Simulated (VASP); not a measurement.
# Li2RuAuC6N6 (Fm-3m) in VASP: further runs

Runs on Li2RuAuC6N6. Level: PBE. Tasks: single point.

Program: VASP 6.6.1. These are calculated values, not measurements. Logs are shortened: lines on timing, memory, paths and dates and some standing lists are left out, and cuts for length are marked.

## (1) The cell of the first run

Symmetry: Fm-3m, No. 225, cubic system. The conventional cell has a = 10.147 Å, b = 10.147 Å, c = 10.147 Å, α = 90.00°, β = 90.00°, γ = 90.00°. Within 4.8 Å of Li (site symmetry -43m) lie 12 N at 3.63 Å and 12 C at 3.64 Å and 4 Ru at 4.39 Å and 4 Au at 4.39 Å. Within 2.5 Å of Ru (site symmetry m-3m) lie 6 C at 1.90 Å. C (site symmetry 4mm) has 1 N at 1.17 Å within 1.6 Å. Within 2.7 Å of Au (site symmetry m-3m) lie 6 N at 2.01 Å. N (site symmetry 4mm) has 1 C at 1.17 Å within 1.6 Å.

## (2) Single point, PBE, collinear spin, ferromagnetic start

INCAR reads:

```
SYSTEM = Li2RuAuC6N6
  PREC = Accurate
  ENCUT = 520
  EDIFF = 1E-6
  ISMEAR = 0
  SIGMA = 0.1
  LREAL = Auto
  LASPH = .TRUE.
  NELM = 150
  ALGO = Normal
  ISIF = 2
  LWAVE = .FALSE.
  LCHARG = .TRUE.
  ISPIN = 2
  MAGMOM = 0 0 1 0 0 0 0 0 0 0 0 0 0 0 0 0
  LORBIT = 11
  LMAXMIX = 4
  GGA = PE
  LELF = .TRUE.
  LVHAR = .TRUE.
  NBANDS = 60
```

KPOINTS reads:

```
Automatic mesh
0
G
  4 4 4
  0 0 0
```

POSCAR reads:

```
Li2RuAuC6N6
1.0
    0.0000000000      5.0735000000      5.0735000000
    5.0735000000      0.0000000000      5.0735000000
    5.0735000000      5.0735000000      0.0000000000
Li Ru C Au N
2 1 6 1 6
Direct
    0.2500000000      0.2500000000      0.2500000000
    0.7500000000      0.7500000000      0.7500000000
    0.0000000000      0.0000000000      0.0000000000
    0.8131467400      0.1868532600      0.1868532600
    0.1868532600      0.8131467400      0.1868532600
    0.1868532600      0.1868532600      0.8131467400
    0.1868532600      0.8131467400      0.8131467400
    0.8131467400      0.1868532600      0.8131467400
    0.8131467400      0.8131467400      0.1868532600
    0.5000000000      0.5000000000      0.5000000000
    0.6978417300      0.3021582700      0.3021582700
    0.3021582700      0.6978417300      0.3021582700
    0.3021582700      0.3021582700      0.6978417300
    0.3021582700      0.6978417300      0.6978417300
    0.6978417300      0.3021582700      0.6978417300
    0.6978417300      0.6978417300      0.3021582700
```

Potentials or basis: VASP PAW PBE potentials, release 64 (Li_sv, Ru_pv, C, Au, N).

The run is started by

```bash
> cat potpaw_PBE.64/Li_sv/POTCAR potpaw_PBE.64/Ru_pv/POTCAR potpaw_PBE.64/C/POTCAR potpaw_PBE.64/Au/POTCAR potpaw_PBE.64/N/POTCAR > POTCAR
> mpirun -np 1 vasp_std > vasp.out
```

OUTCAR:

```text
SYSTEM = Li2RuAuC6N6
   PREC = Accurate
   ENCUT = 520
   EDIFF = 1E-6
   ISMEAR = 0
   LREAL = Auto
   LASPH = .TRUE.
   NELM = 150
   ISIF = 2
   ISPIN = 2
   LORBIT = 11
   GGA = PE

 ion  position               nearest neighbor table
   1  0.250  0.250  0.250-
   2  0.750  0.750  0.750-
   3  0.000  0.000  0.000-   4 1.90   5 1.90   6 1.90   7 1.90   8 1.90   9 1.90
   4  0.813  0.187  0.187-  11 1.17   3 1.90
   5  0.187  0.813  0.187-  12 1.17   3 1.90
   6  0.187  0.187  0.813-  13 1.17   3 1.90
   7  0.187  0.813  0.813-  14 1.17   3 1.90
   8  0.813  0.187  0.813-  15 1.17   3 1.90
   9  0.813  0.813  0.187-  16 1.17   3 1.90
  10  0.500  0.500  0.500-  11 2.01  12 2.01  13 2.01  14 2.01  15 2.01  16 2.01
  11  0.698  0.302  0.302-   4 1.17  10 2.01
  12  0.302  0.698  0.302-   5 1.17  10 2.01
  13  0.302  0.302  0.698-   6 1.17  10 2.01
  14  0.302  0.698  0.698-   7 1.17  10 2.01
  15  0.698  0.302  0.698-   8 1.17  10 2.01
  16  0.698  0.698  0.302-   9 1.17  10 2.01

  LATTYP: Found a face centered cubic cell.
 ALAT       =    10.1470000000

  Lattice vectors:

 A1 = (   0.0000000000,   5.0735000000,   5.0735000000)
 A2 = (   5.0735000000,   0.0000000000,   5.0735000000)
 A3 = (   5.0735000000,   5.0735000000,   0.0000000000)

Analysis of symmetry for initial positions (statically):
=====================================================================
 Subroutine PRICEL returns:
 Original cell was already a primitive cell.

 Routine SETGRP: Setting up the symmetry group for a
 face centered cubic supercell.

 Subroutine GETGRP returns: Found 48 space group operations
 (whereof 48 operations were pure point group operations)
 out of a pool of 48 trial point group operations.

The static configuration has the point symmetry O_h .

Analysis of symmetry for dynamics (positions and initial velocities):
=====================================================================
 Subroutine PRICEL returns:
 Original cell was already a primitive cell.

 Routine SETGRP: Setting up the symmetry group for a
 face centered cubic supercell.

 Subroutine GETGRP returns: Found 48 space group operations
 (whereof 48 operations were pure point group operations)
 out of a pool of 48 trial point group operations.

The dynamic configuration has the point symmetry O_h .

Analysis of structural, dynamic, and magnetic symmetry:
=====================================================================
 Subroutine PRICEL returns:
 Original cell was already a primitive cell.

 Routine SETGRP: Setting up the symmetry group for a
 face centered cubic supercell.

 Subroutine GETGRP returns: Found 48 space group operations
 (whereof 48 operations were pure point group operations)
 out of a pool of 48 trial point group operations.

The overall configuration has the point symmetry O_h .

 Subroutine INISYM returns: Found 48 space group operations
 (whereof 48 operations are pure point group operations),
 and found     1 'primitive' translations

----------------------------------------------------------------------------------------

                                     Primitive cell

  volume of cell :     261.1879

  direct lattice vectors                    reciprocal lattice vectors
     0.000000000  5.073500000  5.073500000    -0.098551296  0.098551296  0.098551296
     5.073500000  0.000000000  5.073500000     0.098551296 -0.098551296  0.098551296
     5.073500000  5.073500000  0.000000000     0.098551296  0.098551296 -0.098551296

  length of vectors
     7.175012509  7.175012509  7.175012509     0.170695852  0.170695852  0.170695852

  position of ions in fractional coordinates (direct lattice)
     0.250000000  0.250000000  0.250000000
     0.750000000  0.750000000  0.750000000
     0.000000000  0.000000000  0.000000000
     0.813146740  0.186853260  0.186853260
     0.186853260  0.813146740  0.186853260
[... 67 lines left out ...]
   k-points           NKPTS =      8   k-points in BZ     NKDIM =      8   number of bands    NBANDS=     60
   number of dos      NEDOS =    301   number of ions     NIONS =     16
   total plane-waves  NPLWV = 157464
   dimension x,y,z NGX =    54 NGY =   54 NGZ =   54
   dimension x,y,z NGXF=   108 NGYF=  108 NGZF=  108
   ions per type =               2   1   6   1   6
   NGX,Y,Z   is equivalent  to a cutoff of  12.51, 12.51, 12.51 a.u.
   NGXF,Y,Z  is equivalent  to a cutoff of  25.02, 25.02, 25.02 a.u.
 SYSTEM =  Li2RuAuC6N6
   PREC   = accura    normal or accurate (medium, high low for compatibility)
   ISTART =      0    job   : 0-new  1-cont  2-samecut
   ICHARG =      2    charge: 1-file 2-atom 10-const
   ISPIN  =      2    spin polarized calculation?
   LNONCOLLINEAR =      F non collinear calculations
   LSORBIT =      F    spin-orbit coupling
   LASPH  =      T    aspherical Exc in radial PAW
   ENCUT  =  520.0 eV  38.22 Ry    6.18 a.u.  13.34 13.34 13.34*2*pi/ulx,y,z
   NELM   =    150;   NELMIN=  2; NELMDL= -5     # of ELM steps
   EDIFF  = 0.1E-05   stopping-criterion for ELM
   LREAL  =      T    real-space projection
   EDIFFG = 0.1E-04   stopping-criterion for IOM
   NSW    =      0    number of steps for IOM
   IBRION =     -1    ionic relax: 0-MD 1-quasi-New 2-CG
   NFREE  =      0    steps in history (QN), initial steepest desc. (CG)
   ISIF   =      2    stress and relaxation
   ISYM   =      2    0-nonsym 1-usesym 2-fastsym
   POTIM  = 0.5000    time-step for ionic-motion
   TEBEG  =    0.0;   TEEND  =   0.0 temperature during run
   PSTRESS=    0.0 pullay stress
   NELECT =      85.0000    total number of electrons
   NUPDOWN=      -1.0000    fix difference up-down
   EMIN   =  10.00;   EMAX   =-10.00  energy-range for DOS
   EFERMI =   0.00;   METHOD = LEGACY
   ISMEAR =     0;   SIGMA  =   0.10  broadening in eV -4-tet -1-fermi 0-gaus
   EFERMI_NEDOS =   21; number of points for ismear=-14 and -15
   IALGO  =     38    algorithm
   IMIX   =      4    mixing-type and parameters
     AMIX     =   0.40;   BMIX     =  1.00
     AMIX_MAG =   1.60;   BMIX_MAG =  1.00
  volume/ion in A,a.u.               =      16.32       110.16
  Fermi-wavevector in a.u.,A,eV,Ry     =   1.126065  2.127954 17.252493  1.268022
  Thomas-Fermi vector in A             =   2.262745
   LORBIT       =     11    0 simple, 1 ext, 2 COOP (PROOUT), +10 PAW based schemes
   GGA     = PE    functional components
   LHFCALC =     F    Hartree Fock is set to
   AEXX    =    0.0000 exact exchange contribution
   IVDW    =     0    specifies the selected vdW correction
   LEPSILON=     F    determine dielectric tensor
   LRPA    =     F    only Hartree local field effects (RPA)
 spin polarized calculation
 Gauss-broadening in eV      SIGMA  =   0.10
  energy-cutoff  :      520.00
  volume of cell :      261.19
 maximum number of plane-waves:      7060
 NGX is ok and might be reduce to    54

 number of electron      85.0000016 magnetization       0.0008227

 number of electron      85.0000016 magnetization      -0.0000455

 Free energy of the ion-electron system (eV)
  ---------------------------------------------------
  ext. energy  EPLUGINS =         0.00000000
  ---------------------------------------------------
  free energy    TOTEN  =      -110.85120409 eV

  energy without entropy =     -110.77651674  energy(sigma->0) =     -110.81386041

 E-fermi :   3.7081     XC(G=0):  -7.9124

 val. band max:        3.6988816303   @ k =   0.2500   0.2500   0.0000
 cond. band min:       3.7106397443   @ k =   0.5000   0.2500   0.0000
 fundamental gap:      0.0117581140
 Fermi energy:         3.7081394423

 spin component 1

 k-point     1 :       0.0000    0.0000    0.0000
  band No.  band energies     occupation
      1     -47.4070      1.00000
      2     -47.4069      1.00000
      3     -41.0146      1.00000
      4     -41.0146      1.00000
      5     -41.0146      1.00000
      6     -16.6188      1.00000
[... 445 lines left out ...]
     53       6.1909      0.00000
     54       6.5207      0.00000
 Fermi energy:         3.7081394423

 spin component 2

 k-point     1 :       0.0000    0.0000    0.0000
  band No.  band energies     occupation
      1     -47.4070      1.00000
      2     -47.4069      1.00000
      3     -41.0146      1.00000
      4     -41.0146      1.00000
      5     -41.0146      1.00000
      6     -16.6188      1.00000
[... 445 lines left out ...]
     53       6.1909      0.00000
     54       6.5207      0.00000
 [bands above 54 left out]

------------------------ aborting loop because EDIFF is reached ----------------------------------------

  FORCE on cell =-STRESS in cart. coord.  units (eV):
  Direction    XX          YY          ZZ          XY          YZ          ZX
  --------------------------------------------------------------------------------------
  -------------------------------------------------------------------------------------
  Total       32.3985961     32.3985961     32.3985961      0.0000000     -0.0000000      0.0000000
  in kB      198.7393129    198.7393129    198.7393129      0.0000000     -0.0000000      0.0000000
  external PRESSURE =     198.7393129 kB  Pullay stress =       0.0000000 kB

 VOLUME and BASIS-vectors are now :
 -----------------------------------------------------------------------------
  energy-cutoff  :      520.00
  volume of cell :      261.19
      direct lattice vectors                 reciprocal lattice vectors
     0.000000000  5.073500000  5.073500000    -0.098551296  0.098551296  0.098551296
     5.073500000  0.000000000  5.073500000     0.098551296 -0.098551296  0.098551296
     5.073500000  5.073500000  0.000000000     0.098551296  0.098551296 -0.098551296

 POSITION                                       TOTAL-FORCE (eV/Angst)
 -----------------------------------------------------------------------------------
      2.53675      2.53675      2.53675         0.000000      0.000000      0.000000
      7.61025      7.61025      7.61025         0.000000      0.000000      0.000000
      0.00000      0.00000      0.00000         0.000000     -0.000000      0.000000
      1.89600      5.07350      5.07350         1.233247      0.000000      0.000000
      5.07350      1.89600      5.07350         0.000000      1.233247      0.000000
      5.07350      5.07350      1.89600         0.000000      0.000000      1.233247
[... 8 lines left out ...]
      5.07350      7.08100      5.07350         0.000000      2.585107      0.000000
      5.07350      5.07350      7.08100         0.000000      0.000000      2.585107
 -----------------------------------------------------------------------------------
    total drift:                                0.000000      0.000000      0.000000

  FREE ENERGIE OF THE ION-ELECTRON SYSTEM (eV)
  ---------------------------------------------------
  free  energy   TOTEN  =      -110.8512040863 eV

  energy  without entropy=     -110.7765167422  energy(sigma->0) =     -110.81386041

 total charge

# of ion       s       p       d       tot
------------------------------------------
    1        1.990   0.003   0.000   1.993
    2        1.990   0.003   0.000   1.993
    3        0.495   6.703   6.333  13.531
    4        0.972   1.667   0.000   2.640
    5        0.972   1.667   0.000   2.640
    6        0.972   1.667   0.000   2.640
[... 8 lines left out ...]
   15        1.313   2.617   0.000   3.930
   16        1.313   2.617   0.000   3.930
--------------------------------------------------
tot         18.751  33.151  15.103  67.006

 magnetization (x)

# of ion       s       p       d       tot
------------------------------------------
    1       -0.000  -0.000   0.000  -0.000
    2       -0.000  -0.000   0.000  -0.000
    3        0.000   0.000  -0.000  -0.000
    4        0.000   0.000   0.000   0.000
    5        0.000   0.000   0.000   0.000
    6        0.000   0.000   0.000   0.000
[... 8 lines left out ...]
   15        0.000   0.000   0.000   0.000
   16        0.000   0.000   0.000   0.000
--------------------------------------------------
tot          0.000   0.000   0.000   0.000
```

Run time: 5.7 min. Hardware: 1 thread of Intel Xeon 6975P-C (Granite Rapids), shared host; peak memory 0.61 GiB.

What came out:

```yaml
Free_energy: -110.8512 eV
Largest_force: 2.585 eV/Å
Net_moment: 0.00 μB per cell
Valence_electrons_inside_the_program's_atomic_spheres: Li 1.99; Ru 13.53; C 2.64; Au 10.07; N 3.93
```

Forces in eV/Å, atoms in the order of the input:
```
Li   0.000  0.000  0.000
Li   0.000  0.000  0.000
Ru   0.000  0.000  0.000
C    1.233  0.000  0.000
C    0.000  1.233  0.000
C    0.000  0.000  1.233
C   -1.233  0.000  0.000
C    0.000 -1.233  0.000
C    0.000  0.000 -1.233
Au   0.000  0.000  0.000
N   -2.585  0.000  0.000
N    0.000 -2.585  0.000
N    0.000  0.000 -2.585
N    2.585  0.000  0.000
N    0.000  2.585  0.000
N    0.000  0.000  2.585
```

Levels at points of the mesh, in eV from the Fermi level:
Spin up:
| k point | band 40 | band 41 | band 42 | band 43 | band 44 | band 45 | band 46 | band 47 |
| --- | --- | --- | --- | --- | --- | --- | --- | --- |
| (0.00, 0.00, 0.00) | -3.00 | -3.00 | -0.33 | -0.24 | -0.24 | 0.86 | 1.67 | 1.67 |
| (0.50, 0.00, 0.00) | -3.52 | -3.52 | 0.07 | 0.07 | 0.70 | 0.72 | 2.06 | 2.27 |
| (0.50, 0.50, 0.00) | -3.16 | -3.02 | -0.24 | -0.06 | 0.82 | 1.26 | 1.54 | 1.66 |
Spin down:
```tsv
k point	band 39	band 40	band 41	band 42	band 43	band 44	band 45	band 46	band 47	band 48
(0.00, 0.00, 0.00)	-3.00	-3.00	-3.00	-0.33	-0.24	-0.24	0.86	1.67	1.67	1.67
(0.50, 0.00, 0.00)	-3.63	-3.52	-3.52	0.07	0.07	0.70	0.72	2.06	2.27	2.27
(0.50, 0.50, 0.00)	-3.16	-3.16	-3.02	-0.24	-0.06	0.82	1.26	1.54	1.66	1.80
```

Caveat: the cutoff is under 1.25 times the usual one of these potentials, so pressure, stress and relaxed cells hold a basis-set (Pulay) error; spin-orbit coupling is left out, which moves the levels of the heavy elements; forces of over 1 eV/Å act on the atoms, so gaps and moduli don't describe the material at rest.

## (3) Single point, PBE, collinear spin, ferromagnetic start

This run uses another cell than the first one, of 20.52 Å³/atom.

INCAR reads:

```
SYSTEM = Li2RuAuC6N6
ALGO = Normal
EDIFF = 1E-7
ENCUT = 520
GGA = PE
ISIF = 2
ISMEAR = 0
ISPIN = 2
LASPH = .TRUE.
LCHARG = .FALSE.
LMAXMIX = 4
LORBIT = 11
LREAL = Auto
LWAVE = .FALSE.
MAGMOM = 0 0 1 0 0 0 0 0 0 0 0 0 0 0 0 0
NBANDS = 60
NELM = 150
PREC = Accurate
SIGMA = 0.1
```

KPOINTS reads:

```
k-points
0
G
  4 4 4
  0 0 0
```

POSCAR reads:

```
Li2RuAuC6N6
1.0
    0.0000000000      5.4751890976      5.4751890976
    5.4751890976      0.0000000000      5.4751890976
    5.4751890976      5.4751890976      0.0000000000
Li Ru C Au N
2 1 6 1 6
Direct
    0.2500000000      0.2500000000      0.2500000000
    0.7500000000      0.7500000000      0.7500000000
    0.0000000000      0.0000000000      0.0000000000
    0.8166531766      0.1833468234      0.1833468234
    0.1833468234      0.8166531766      0.1833468234
    0.1833468234      0.1833468234      0.8166531766
    0.1833468234      0.8166531766      0.8166531766
    0.8166531766      0.1833468234      0.8166531766
    0.8166531766      0.8166531766      0.1833468234
    0.5000000000      0.5000000000      0.5000000000
    0.7092798619      0.2907201381      0.2907201381
    0.2907201381      0.7092798619      0.2907201381
    0.2907201381      0.2907201381      0.7092798619
    0.2907201381      0.7092798619      0.7092798619
    0.7092798619      0.2907201381      0.7092798619
    0.7092798619      0.7092798619      0.2907201381
```

Potentials or basis: VASP PAW PBE potentials, release 64 (Li_sv, Ru_pv, C, Au, N).

The run is started by

```bash
> cat potpaw_PBE.64/Li_sv/POTCAR potpaw_PBE.64/Ru_pv/POTCAR potpaw_PBE.64/C/POTCAR potpaw_PBE.64/Au/POTCAR potpaw_PBE.64/N/POTCAR > POTCAR
> mpirun -np 1 vasp_std > vasp.out
```

It took 7 min on 1 thread of Intel Xeon 6975P-C (Granite Rapids), shared host; peak memory 0.78 GiB.

The run converged. Its results:

- Free energy: -115.0443 eV
- Largest force: 0.376 eV/Å
- Band gap on the k mesh: zero (filled and empty bands overlap)
- Net moment: 1.00 μB per cell
- Site moments: Li -0.00; Ru +0.00; C +0.01; Au +0.61; N +0.06 μB
- Valence electrons inside the program's atomic spheres: Li 1.98; Ru 12.99; C 2.58; Au 9.37; N 3.86

Forces in eV/Å, atoms in the order of the input:
```
Li   0.000  0.000  0.000
Li   0.000  0.000  0.000
Ru   0.000  0.000  0.000
C   -0.376  0.000  0.000
C    0.000 -0.376  0.000
C    0.000  0.000 -0.376
C    0.376  0.000  0.000
C    0.000  0.376  0.000
C    0.000  0.000  0.376
Au   0.000  0.000  0.000
N    0.365  0.000  0.000
N    0.000  0.365  0.000
N    0.000  0.000  0.365
N   -0.365  0.000  0.000
N    0.000 -0.365  0.000
N    0.000  0.000 -0.365
```

Levels at points of the mesh, in eV from the Fermi level:
Spin up:
```csv
k point,band 39,band 40,band 41,band 42,band 43,band 44,band 45,band 46,band 47,band 48
"(0.00, 0.00, 0.00)",-1.04,-1.04,-1.04,-0.67,-0.67,1.62,2.63,3.80,3.80,3.80
"(0.50, 0.00, 0.00)",-1.21,-1.14,-1.14,-0.40,-0.40,2.39,2.41,3.85,4.12,4.13
"(0.50, 0.50, 0.00)",-1.04,-0.99,-0.99,-0.67,-0.57,2.45,2.79,3.37,3.76,3.76
```
Spin down:
| k point | band 40 | band 41 | band 42 | band 43 | band 44 | band 45 |
| --- | --- | --- | --- | --- | --- | --- |
| (0.00, 0.00, 0.00) | -0.99 | -0.99 | -0.14 | -0.14 | 1.63 | 2.63 |
| (0.50, 0.00, 0.00) | -1.12 | -1.12 | 0.10 | 0.10 | 2.40 | 2.42 |
| (0.50, 0.50, 0.00) | -0.96 | -0.96 | -0.14 | -0.04 | 2.46 | 2.80 |

Caveat: the cutoff is under 1.25 times the usual one of these potentials, so pressure, stress and relaxed cells hold a basis-set (Pulay) error; spin-orbit coupling is left out, which moves the levels of the heavy elements.

The gap in the log of VASP goes by the Fermi energy; the results here count the filled bands.